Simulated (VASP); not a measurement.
# BeB32N32 (a cell with a defect) in VASP: single point with PBEsol

Aim: the single point of BeB32N32 (a cell with a defect) with PBEsol.

Everything below comes from runs of VASP 6.6.1. Logs are shortened: lines on timing, memory, paths and dates and some standing lists are left out, and cuts for length are marked.

## Step 1: The cell of the first run

The cell holds a defect, 65 atoms: a = 7.212 Å, b = 7.212 Å, c = 7.212 Å, α = 90.00°, β = 90.00°, γ = 90.00°.

## Step 2: Single point, PBEsol

File INCAR:

```
SYSTEM = BeB32N32
ALGO     = Normal         ! electronic algorithm
EDIFF    = 1E-6           ! SCF threshold, eV
ENCUT    = 520            ! plane-wave cutoff, eV
GGA      = PS             ! functional
GGA_COMPAT= .FALSE.      
ISIF     = 2              ! what is computed and relaxed
ISMEAR   = -1             ! smearing method
LASPH    = .TRUE.         ! aspherical terms in the spheres
LCHARG   = .TRUE.         ! write CHGCAR
LELF     = .TRUE.         ! ELF
LREAL    = Auto         
LVHAR    = .TRUE.       
LWAVE    = .FALSE.        ! write WAVECAR
NBANDS   = 167            ! bands
NELM     = 120            ! most SCF steps
PREC     = Accurate       ! precision mode
SIGMA    = 0.05           ! smearing width, eV
```

File KPOINTS:

```
k-points
0
G
  1 1 1
  0 0 0
```

File POSCAR:

```
BeB32N32
1.0
    7.2115910000      0.0000000000      0.0000000000
    0.0000000000      7.2115910000      0.0000000000
    0.0000000000      0.0000000000      7.2115910000
B N Be
32 32 1
Direct
    0.9990330000      0.9992280000      0.9977440000
    0.9957080000      0.0009460000      0.4943850000
    0.9973690000      0.4995550000      0.9962640000
    0.0006860000      0.4994370000      0.5000350000
    0.4993820000      0.9986260000      0.9971180000
    0.5016820000      0.9960160000      0.5000670000
    0.5008000000      0.5000400000      0.9992330000
    0.5702870000      0.4476770000      0.5645880000
    0.2477930000      0.2480290000      0.9974270000
    0.2436180000      0.2401920000      0.4990130000
    0.2487300000      0.7518460000      0.9946800000
    0.2465310000      0.7518600000      0.4944940000
    0.7506820000      0.2485530000      0.0005900000
    0.7218510000      0.2781750000      0.5350250000
    0.7493850000      0.7504920000      0.9988640000
    0.7500870000      0.7499470000      0.4987400000
    0.2469500000      0.9982200000      0.2454920000
    0.2502100000      0.9983500000      0.7477010000
    0.2349060000      0.5107170000      0.2337740000
    0.2488600000      0.5014280000      0.7483550000
    0.7525180000      0.0008240000      0.2514200000
    0.7506770000      0.9963050000      0.7488120000
    0.7491620000      0.5011220000      0.2455400000
    0.7566570000      0.5000950000      0.7551510000
    0.9962030000      0.2450070000      0.2488030000
    0.0023070000      0.2486450000      0.7489250000
    0.9961360000      0.7518900000      0.2471190000
    0.9998090000      0.7502280000      0.7475100000
    0.5011080000      0.2413900000      0.2413400000
    0.5039690000      0.2451670000      0.7523810000
    0.4968430000      0.7520270000      0.2457880000
    0.5003070000      0.7496380000      0.7480390000
    0.1250040000      0.1249200000      0.1217910000
    0.1247160000      0.1228120000      0.6237800000
    0.1176180000      0.6282540000      0.1159530000
    0.1258550000      0.6256010000      0.6225780000
    0.6256040000      0.1225230000      0.1227350000
    0.6227770000      0.1163940000      0.6302120000
    0.6239680000      0.6263740000      0.1232720000
    0.6339740000      0.6297410000      0.6323490000
    0.3717940000      0.3760300000      0.1225810000
    0.3743710000      0.3702420000      0.6266950000
    0.3741210000      0.8769380000      0.1200780000
    0.3745320000      0.8733170000      0.6223220000
    0.8750280000      0.3746350000      0.1239170000
    0.8855040000      0.3773360000      0.6300510000
    0.8733400000      0.8748420000      0.1225900000
    0.8756410000      0.8744480000      0.6229910000
    0.3747660000      0.1229590000      0.3729210000
    0.3739960000      0.1240460000      0.8756950000
    0.3579230000      0.6391660000      0.3568100000
    0.3752010000      0.6244240000      0.8726100000
    0.8795050000      0.1206940000      0.3692640000
    0.8755790000      0.1242460000      0.8737580000
    0.8740070000      0.6237170000      0.3736460000
    0.8769300000      0.6265130000      0.8767060000
    0.1254690000      0.3759550000      0.3720660000
    0.1261100000      0.3748120000      0.8736610000
    0.1222850000      0.8761860000      0.3724070000
    0.1248880000      0.8755070000      0.8716140000
    0.6220380000      0.3746610000      0.3634310000
    0.6262950000      0.3736650000      0.8813400000
    0.6242720000      0.8737540000      0.3738110000
    0.6248020000      0.8739910000      0.8743410000
    0.4016980000      0.4383190000      0.4023790000
```

Potentials or basis: VASP PAW PBE potentials, release 64 (B, N, Be).

Command:

```sh
> cat potpaw_PBE.64/B/POTCAR potpaw_PBE.64/N/POTCAR potpaw_PBE.64/Be/POTCAR > POTCAR
> mpirun -np 1 vasp_gam > vasp.out
```

OUTCAR:

```text
SYSTEM = BeB32N32
   EDIFF = 1E-6
   ENCUT = 520
   GGA = PS
   ISIF = 2
   ISMEAR = -1
   LASPH = .TRUE.
   LREAL = Auto
   NELM = 120
   PREC = Accurate

 ion  position               nearest neighbor table
   1  0.999  0.999  0.998-  54 1.55  47 1.56  33 1.56  60 1.56
   2  0.996  0.001  0.494-  53 1.50  59 1.55  48 1.56  34 1.58
   3  0.997  0.500  0.996-  56 1.53  35 1.54  45 1.56  58 1.57
   4  0.001  0.499  0.500-  46 1.53  36 1.56  57 1.57  55 1.57
   5  0.499  0.999  0.997-  43 1.54  50 1.55  64 1.55  37 1.56
   6  0.502  0.996  0.500-  63 1.55  38 1.55  44 1.55  49 1.59
   7  0.501  0.500  0.999-  62 1.54  39 1.56  41 1.57  52 1.57
   8  0.570  0.448  0.565-  40 1.47  42 1.58  61 1.59  14 1.65  65 1.69  24 1.96  30 2.05
   9  0.248  0.248  0.997-  33 1.54  50 1.55  58 1.55  41 1.57
  10  0.244  0.240  0.499-  34 1.50  49 1.56  57 1.59  42 1.62  65 1.96
  11  0.249  0.752  0.995-  60 1.54  43 1.57  52 1.57  35 1.57
  12  0.247  0.752  0.494-  51 1.51  59 1.54  36 1.56  44 1.57
  13  0.751  0.249  0.001-  62 1.54  37 1.55  45 1.56  54 1.57
  14  0.722  0.278  0.535-  38 1.53  46 1.54  61 1.59   8 1.65
  15  0.749  0.750  0.999-  47 1.55  64 1.55  56 1.56  39 1.56
  16  0.750  0.750  0.499-  40 1.54  48 1.56  63 1.56  55 1.56
  17  0.247  0.998  0.245-  33 1.55  59 1.56  43 1.56  49 1.58
  18  0.250  0.998  0.748-  60 1.55  34 1.56  44 1.56  50 1.57
  19  0.235  0.511  0.234-  35 1.47  51 1.56  41 1.60  57 1.60  65 1.79
  20  0.249  0.501  0.748-  36 1.55  52 1.56  58 1.56  42 1.58
  21  0.753  0.001  0.251-  53 1.52  47 1.56  37 1.57  63 1.57
  22  0.751  0.996  0.749-  38 1.53  48 1.55  64 1.56  54 1.57
  23  0.749  0.501  0.246-  61 1.55  39 1.55  45 1.56  55 1.56
  24  0.757  0.500  0.755-  56 1.53  40 1.56  46 1.57  62 1.59   8 1.96
  25  0.996  0.245  0.249-  53 1.51  45 1.56  33 1.57  57 1.60
[... 12 lines left out ...]
  38  0.623  0.116  0.630-  22 1.53  14 1.53  30 1.54   6 1.55
  39  0.624  0.626  0.123-  23 1.55   7 1.56  15 1.56  31 1.56
  40  0.634  0.630  0.632-   8 1.47  32 1.54  16 1.54  24 1.56
  41  0.372  0.376  0.123-   7 1.57   9 1.57  29 1.60  19 1.60  65 2.08
  42  0.374  0.370  0.627-  20 1.58  30 1.58   8 1.58  10 1.62  65 1.70
  43  0.374  0.877  0.120-   5 1.54  31 1.55  17 1.56  11 1.57
  44  0.375  0.873  0.622-   6 1.55  18 1.56  32 1.56  12 1.57
  45  0.875  0.375  0.124-  13 1.56  23 1.56   3 1.56  25 1.56
  46  0.886  0.377  0.630-  26 1.52   4 1.53  14 1.54  24 1.57
  47  0.873  0.875  0.123-  27 1.54  15 1.55   1 1.56  21 1.56
  48  0.876  0.874  0.623-  22 1.55  28 1.55  16 1.56   2 1.56
  49  0.375  0.123  0.373-  10 1.56  29 1.57  17 1.58   6 1.59
  50  0.374  0.124  0.876-   9 1.55   5 1.55  30 1.56  18 1.57
  51  0.358  0.639  0.357-  12 1.51  65 1.52  31 1.52  19 1.56
  52  0.375  0.624  0.873-  20 1.56  32 1.56  11 1.57   7 1.57
  53  0.880  0.121  0.369-   2 1.50  25 1.51  21 1.52
  54  0.876  0.124  0.874-   1 1.55  26 1.57  13 1.57  22 1.57
  55  0.874  0.624  0.374-  16 1.56  23 1.56  27 1.57   4 1.57
  56  0.877  0.627  0.877-   3 1.53  24 1.53  15 1.56  28 1.57
  57  0.125  0.376  0.372-   4 1.57  10 1.59  25 1.60  19 1.60  65 2.05
  58  0.126  0.375  0.874-   9 1.55  20 1.56  26 1.56   3 1.57
  59  0.122  0.876  0.372-  12 1.54   2 1.55  17 1.56  27 1.56
  60  0.125  0.876  0.872-  11 1.54  18 1.55  28 1.56   1 1.56
  61  0.622  0.375  0.363-  23 1.55  29 1.57   8 1.59  14 1.59  65 1.68
  62  0.626  0.374  0.881-  13 1.54   7 1.54  30 1.58  24 1.59
  63  0.624  0.874  0.374-   6 1.55  16 1.56  31 1.57  21 1.57
  64  0.625  0.874  0.874-  15 1.55   5 1.55  22 1.56  32 1.56
  65  0.402  0.438  0.402-  51 1.52  61 1.68   8 1.69  42 1.70  19 1.79  10 1.96  29 1.97  57 2.05
                            41 2.08

  LATTYP: Found a simple cubic cell.
 ALAT       =     7.2115910000

  Lattice vectors:

 A1 = (   7.2115910000,   0.0000000000,   0.0000000000)
 A2 = (   0.0000000000,   7.2115910000,   0.0000000000)
 A3 = (   0.0000000000,   0.0000000000,   7.2115910000)

Analysis of symmetry for initial positions (statically):
=====================================================================
 Subroutine PRICEL returns:
 Original cell was already a primitive cell.

 Routine SETGRP: Setting up the symmetry group for a
 simple cubic supercell.

 Subroutine GETGRP returns: Found  1 space group operations
[... 192 lines left out ...]

 Subroutine IBZKPT returns following result:
 ===========================================

 Found      1 irreducible k-points:

 Following reciprocal coordinates:
            Coordinates               Weight
  0.000000  0.000000  0.000000      1.000000
   k-points           NKPTS =      1   k-points in BZ     NKDIM =      1   number of bands    NBANDS=    167
   number of dos      NEDOS =    301   number of ions     NIONS =     65
   total plane-waves  NPLWV = 157464
   dimension x,y,z NGX =    54 NGY =   54 NGZ =   54
   dimension x,y,z NGXF=   108 NGYF=  108 NGZF=  108
   ions per type =              32  32   1
   NGX,Y,Z   is equivalent  to a cutoff of  12.45, 12.45, 12.45 a.u.
   NGXF,Y,Z  is equivalent  to a cutoff of  24.90, 24.90, 24.90 a.u.
 SYSTEM =  BeB32N32
   PREC   = accura    normal or accurate (medium, high low for compatibility)
   ISTART =      0    job   : 0-new  1-cont  2-samecut
   ICHARG =      2    charge: 1-file 2-atom 10-const
   ISPIN  =      1    spin polarized calculation?
   LNONCOLLINEAR =      F non collinear calculations
   LSORBIT =      F    spin-orbit coupling
   LASPH  =      T    aspherical Exc in radial PAW
   ENCUT  =  520.0 eV  38.22 Ry    6.18 a.u.  13.41 13.41 13.41*2*pi/ulx,y,z
   NELM   =    120;   NELMIN=  2; NELMDL= -5     # of ELM steps
   EDIFF  = 0.1E-05   stopping-criterion for ELM
   LREAL  =      T    real-space projection
   EDIFFG = 0.1E-04   stopping-criterion for IOM
   NSW    =      0    number of steps for IOM
   IBRION =     -1    ionic relax: 0-MD 1-quasi-New 2-CG
   NFREE  =      0    steps in history (QN), initial steepest desc. (CG)
   ISIF   =      2    stress and relaxation
   ISYM   =      2    0-nonsym 1-usesym 2-fastsym
   POTIM  = 0.5000    time-step for ionic-motion
   TEBEG  =    0.0;   TEEND  =   0.0 temperature during run
   PSTRESS=    0.0 pullay stress
   NELECT =     258.0000    total number of electrons
   NUPDOWN=      -1.0000    fix difference up-down
   EMIN   =  10.00;   EMAX   =-10.00  energy-range for DOS
   EFERMI =   0.00;   METHOD = LEGACY
   ISMEAR =    -1;   SIGMA  =   0.05  broadening in eV -4-tet -1-fermi 0-gaus
   EFERMI_NEDOS =   21; number of points for ismear=-14 and -15
   IALGO  =     38    algorithm
   IMIX   =      4    mixing-type and parameters
     AMIX     =   0.40;   BMIX     =  1.00
     AMIX_MAG =   1.60;   BMIX_MAG =  1.00
  volume/ion in A,a.u.               =       5.77        38.94
  Fermi-wavevector in a.u.,A,eV,Ry     =   1.445163  2.730963 28.415733  2.088497
  Thomas-Fermi vector in A             =   2.563376
   LORBIT       =      0    0 simple, 1 ext, 2 COOP (PROOUT), +10 PAW based schemes
   GGA     = PS    functional components
   LHFCALC =     F    Hartree Fock is set to
   AEXX    =    0.0000 exact exchange contribution
   IVDW    =     0    specifies the selected vdW correction
   LEPSILON=     F    determine dielectric tensor
   LRPA    =     F    only Hartree local field effects (RPA)
 non-spin polarized calculation
  energy-cutoff  :      520.00
  volume of cell :      375.05
 maximum number of plane-waves:      5030
 NGX is ok and might be reduce to    54

 number of electron     258.0000037 magnetization

 Free energy of the ion-electron system (eV)
  ---------------------------------------------------
  ext. energy  EPLUGINS =         0.00000000
  ---------------------------------------------------
  free energy    TOTEN  =      -579.04844492 eV

  energy without entropy =     -579.04844492  energy(sigma->0) =     -579.04844492

 E-fermi :  10.5389     XC(G=0): -13.0988

 val. band max:        9.4141247499   @ k =   0.0000   0.0000   0.0000
 cond. band min:      11.6555886650   @ k =   0.0000   0.0000   0.0000
 fundamental gap:      2.2414639151
 Fermi energy:        10.5388781161

 k-point     1 :       0.0000    0.0000    0.0000
  band No.  band energies     occupation
      1     -12.8683      2.00000
      2     -11.2210      2.00000
      3     -11.0142      2.00000
      4     -10.9123      2.00000
      5     -10.8518      2.00000
      6     -10.7032      2.00000
[... 133 lines left out ...]
    140      15.3769      0.00000
    141      16.0040      0.00000
 [bands above 141 left out]

------------------------ aborting loop because EDIFF is reached ----------------------------------------

  FORCE on cell =-STRESS in cart. coord.  units (eV):
  Direction    XX          YY          ZZ          XY          YZ          ZX
  --------------------------------------------------------------------------------------
  -------------------------------------------------------------------------------------
  Total       25.7692923     22.1361984     28.1715450     -6.6564456     -4.2443056     10.1901409
  in kB      110.0828867     94.5628073    120.3449814    -28.4354239    -18.1310922     43.5308859
  external PRESSURE =     108.3302251 kB  Pullay stress =       0.0000000 kB

 VOLUME and BASIS-vectors are now :
 -----------------------------------------------------------------------------
  energy-cutoff  :      520.00
  volume of cell :      375.05
      direct lattice vectors                 reciprocal lattice vectors
     7.211591000  0.000000000  0.000000000     0.138665656  0.000000000  0.000000000
     0.000000000  7.211591000  0.000000000     0.000000000  0.138665656  0.000000000
     0.000000000  0.000000000  7.211591000     0.000000000  0.000000000  0.138665656

 POSITION                                       TOTAL-FORCE (eV/Angst)
 -----------------------------------------------------------------------------------
      7.20462      7.20602      7.19532         0.117056      0.028795      0.103867
      7.18064      0.00682      3.56530         0.180135     -0.040813      0.170579
      7.19262      3.60259      7.18465         0.150367      0.037904      0.155808
      0.00495      3.60174      3.60605         0.204085      0.113951      0.024930
      3.60134      7.20168      7.19081         0.116460     -0.027696      0.151612
      3.61793      7.18286      3.60628         0.064231     -0.096447      0.052554
[... 57 lines left out ...]
      4.50582      6.30287      6.30539        -0.069484     -0.040606     -0.073317
      2.89688      3.16098      2.90179        -0.278384     -0.042892     -0.220039
 -----------------------------------------------------------------------------------
    total drift:                               -0.001829     -0.001924      0.001293

  FREE ENERGIE OF THE ION-ELECTRON SYSTEM (eV)
  ---------------------------------------------------
  free  energy   TOTEN  =      -579.0484449201 eV

  energy  without entropy=     -579.0484449192  energy(sigma->0) =     -579.04844492
```

Wall time 2.6 min (1 thread of Intel Xeon (Emerald Rapids), shared host); peak memory 0.39 GiB.

What came out:

| Quantity | Value |
| --- | --- |
| Free energy | -579.0484 eV |
| Pressure | 10.8 GPa |
| Largest force | 1.201 eV/Å |
| Band gap on the k mesh | 2.24 eV |

Forces on the atoms (eV/Å):
```
B    0.117  0.029  0.104
B    0.180 -0.041  0.171
B    0.150  0.038  0.156
B    0.204  0.114  0.025
B    0.116 -0.028  0.152
B    0.064 -0.096  0.053
B    0.054  0.082  0.194
B   -0.322  0.685  0.114
B   -0.097  0.049  0.132
B   -0.122  0.068  0.045
B   -0.004  0.088  0.099
B   -0.061  0.152  0.094
B    0.061  0.058  0.261
B    0.816 -0.784 -0.401
B    0.054  0.152  0.183
B    0.077  0.231  0.052
B   -0.002  0.018 -0.020
B   -0.056 -0.015  0.077
B   -0.037  0.009 -0.075
B   -0.160  0.050  0.099
B    0.015 -0.038 -0.094
B    0.055 -0.071  0.048
B    0.141  0.082 -0.177
B    0.042  0.027  0.117
B    0.134  0.079 -0.097
B    0.252  0.010  0.092
B    0.110  0.096 -0.025
B    0.165  0.140  0.061
B    0.033  0.016 -0.162
B   -0.037 -0.055  0.234
B    0.074  0.134 -0.060
B    0.033  0.233  0.093
N   -0.051 -0.048 -0.031
N   -0.079 -0.035 -0.069
N   -0.056 -0.008 -0.053
N   -0.023 -0.025 -0.048
N   -0.062 -0.049 -0.042
N   -0.152  0.218 -0.147
N   -0.049 -0.021 -0.001
N    0.075 -0.387 -0.008
N   -0.031 -0.035  0.093
N    0.226 -0.107 -0.102
N   -0.067 -0.069 -0.052
N   -0.058 -0.097 -0.052
N   -0.095 -0.084 -0.014
N   -0.450  0.080  0.031
N   -0.041 -0.058 -0.040
N   -0.055 -0.026 -0.073
N    0.018 -0.002  0.025
N   -0.007  0.048 -0.211
N   -0.014 -0.115 -0.035
N   -0.023 -0.087 -0.079
N   -0.245  0.154  0.020
N   -0.083 -0.020 -0.080
N   -0.096 -0.119 -0.004
N   -0.108 -0.058 -0.107
N    0.054 -0.056  0.002
N   -0.005 -0.081 -0.124
N   -0.080 -0.065 -0.065
N   -0.055 -0.059 -0.046
N   -0.049 -0.134  0.408
N    0.013 -0.001 -0.290
N   -0.057 -0.082 -0.053
N   -0.069 -0.041 -0.073
Be  -0.278 -0.043 -0.220
```

Caveat: the k points lie up to 0.87 Å⁻¹ apart; the PAW data sets were made with another functional, which shifts forces and pressure a little.
